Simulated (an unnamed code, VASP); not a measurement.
## BeTe in VASP and in the unnamed code

```
Be Te
1.0
     4.03085    0.00000    0.00000
    -2.01543    3.49082    0.00000
     0.00000    0.00000    8.14404
Be Te
2 2
Direct
  0.33333 0.66667 0.25000
  0.66667 0.33333 0.75000
  0.66667 0.33333 0.25000
  0.33333 0.66667 0.75000
```

Alike in both runs: task single point; functional PBE0; k mesh 6 × 6 × 2; no spin polarisation.

|  | VASP | unnamed code |
| --- | --- | --- |
| version | VASP 6.6.1 | unnamed code |
| potentials or method | VASP PAW PBE potentials, release 64 (Be, Te) | plane waves, PAW |
| plane-wave cutoff (eV) | 520 | 420 |
| occupations | gaussian, width 0.01 eV | fixed |
| valence electrons in the cell | 16 | 36 |

The unnamed code gave:

| Item | Value |
| --- | --- |
| gap on the k mesh at the Fermi level (eV) | 4.26 |
| pressure (GPa) | -0.4 |
| traceless stress, the component that is largest in VASP (GPa) | 0.41 |

Q: What did VASP give for the same quantities?

A: gap on the k mesh at the Fermi level (eV): 4.29; pressure (GPa): -0.5; traceless stress, the component that is largest in VASP (GPa): 0.45.

VASP's potentials hold 16 valence electrons a cell and the unnamed code's 36, so a difference there can come from the potentials and not from the codes. The unnamed code's warnings: stress exchange threshold loose, stress scf threshold loose.

Neither program's run includes spin-orbit coupling.

Time and hardware:

- unnamed code: 197 s of wall time on 2 threads of an AMD EPYC (Zen 3), started by `dft run input.yaml --threads 2 --pin off --max-ram 2211MiB --backend cpu --events-out ev --progress --plain --runs-dir out`.

Each run was timed once on a shared host, so it is rough. A run may also have computed things that aren't shown. The unnamed code was a development build.
